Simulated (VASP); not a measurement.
Set up this calculation in VASP 6.6.1, as the native input.

```
Task                   : relaxation of cell and atoms
Functional             : PBE
Potentials or basis    : VASP PAW PBE potentials, release 64 (Hf_pv, Si, O)
Cutoff                 : 600 eV
k mesh                 : 12 × 12 × 8
Occupations            : gaussian, width 0.1 eV
Spin                   : no spin polarisation
Dipole correction      : no
Further INCAR settings : ALGO = Normal; EDIFF = 1e-07; IBRION = 2; EDIFFG = -0.01; NSW = 100; ISIF = 3
```

The structure of HfSiO4 lies in POSCAR:

```
HfSiO4
1.0
    3.4368450437      0.0000000000      0.0000000000
    0.0000000000      3.4368450437      0.0000000000
    0.0000000000      0.0000000000      4.9183295996
Hf Si O
1 1 4
Direct
    0.0000000000      0.0000000000      0.0000000000
    0.5000000000      0.5000000000      0.5000000000
    0.5000000000      0.0000000000      0.2677081219
    0.0000000000      0.5000000000      0.7322918781
    0.5000000000      0.0000000000      0.7322918781
    0.0000000000      0.5000000000      0.2677081219
```

One way to write it, as run:

INCAR

```
SYSTEM = HfSiO4
  ALGO = Normal
  EDIFF = 1E-7
  EDIFFG = -0.01
  ENCUT = 600
  GGA = PE
  GGA_COMPAT = .False.
  IBRION = 2
  ISIF = 3
  ISMEAR = 0
  LASPH = .True.
  LCHARG = .False.
  LREAL = .False.
  LWAVE = .False.
  NELM = 120
  NELMIN = 4
  NSW = 100
  PREC = Accurate
  SIGMA = 0.1
```

KPOINTS

```
k-points
0
Gamma
  12 12 8
  0 0 0
```

Potentials or basis: VASP PAW PBE potentials, release 64 (Hf_pv, Si, O).

The run is started by

```bash
$ cat potpaw_PBE.64/Hf_pv/POTCAR potpaw_PBE.64/Si/POTCAR potpaw_PBE.64/O/POTCAR > POTCAR
$ mpirun -np 1 vasp_std > vasp.out
```

It gave:

```json
{"Relaxed volume": "9.60 Å³/atom", "Relaxed cell": "a = 3.429 Å, b = 3.429 Å, c = 4.898 Å, α = 90.00°, β = 90.00°, γ = 90.00°", "Space group after relaxing (to 0.1 Å)": "P4/mmm (No. 123)", "Energy gained by relaxing": "0.8 meV/atom", "Ionic steps": "4", "Pressure after relaxing": "0.0 GPa", "Largest force after relaxing": "0.003 eV/Å", "Band gap on the k mesh": "0.02 eV (least direct gap 0.07 eV)"}
```

Caveat: the smearing spreads over this small gap; semilocal functionals underestimate gaps, and a narrow one can read as zero; spin-orbit coupling is left out, which moves the levels of the heavy elements.

Wall time 10 min on 1 thread of Oxide Virtual Turin-like Processor, on a shared host, peak memory 0.31 GiB.
